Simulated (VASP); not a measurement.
Write the native input for VASP 6.6.1 that does the following.

```
Task                   : single point
Functional             : PBE
Potentials or basis    : VASP PAW PBE potentials, release 64 (In_d, P)
Cutoff                 : 520 eV
k mesh                 : 18 × 18 × 18
Occupations            : gaussian, width 0.15 eV
Spin                   : no spin polarisation
Dipole correction      : no
Further INCAR settings : ALGO = Normal; EDIFF = 1e-06; NBANDS = 16
```

The structure of InP lies in POSCAR:

```
InP
1.0
    0.0000000000      2.7701604146      2.7701604146
    2.7701604146      0.0000000000      2.7701604146
    2.7701604146      2.7701604146      0.0000000000
In P
1 1
Direct
    0.0000000000      0.0000000000      0.0000000000
    0.5000000000      0.5000000000      0.5000000000
```

One way to write it, as run:

INCAR

```
SYSTEM = InP
PREC = Accurate
ENCUT = 520
EDIFF = 1E-6
ISMEAR = 0
SIGMA = 0.15
LREAL = .False.
LASPH = .True.
NELM = 80
ALGO = Normal
ISIF = 2
LWAVE = .False.
LCHARG = .False.
GGA = PE
NBANDS = 16
```

KPOINTS

```
regular mesh
0
Gamma
  18 18 18
  0 0 0
```

Potentials or basis: VASP PAW PBE potentials, release 64 (In_d, P).

Launch:

```bash
$ cat potpaw_PBE.64/In_d/POTCAR potpaw_PBE.64/P/POTCAR > POTCAR
$ mpirun -np 1 vasp_std > vasp.out
```

It gave:

| Quantity | Value |
| --- | --- |
| Pressure | 0.0 GPa |
| Band gap on the k mesh | zero (bands 9 and 10 overlap by 2.63 eV) |

Caveat: spin-orbit coupling is left out, which moves the levels of the heavy elements.

It took 3.4 min on 1 thread of AMD EPYC 7R13, on a shared host, peak memory 0.27 GiB.
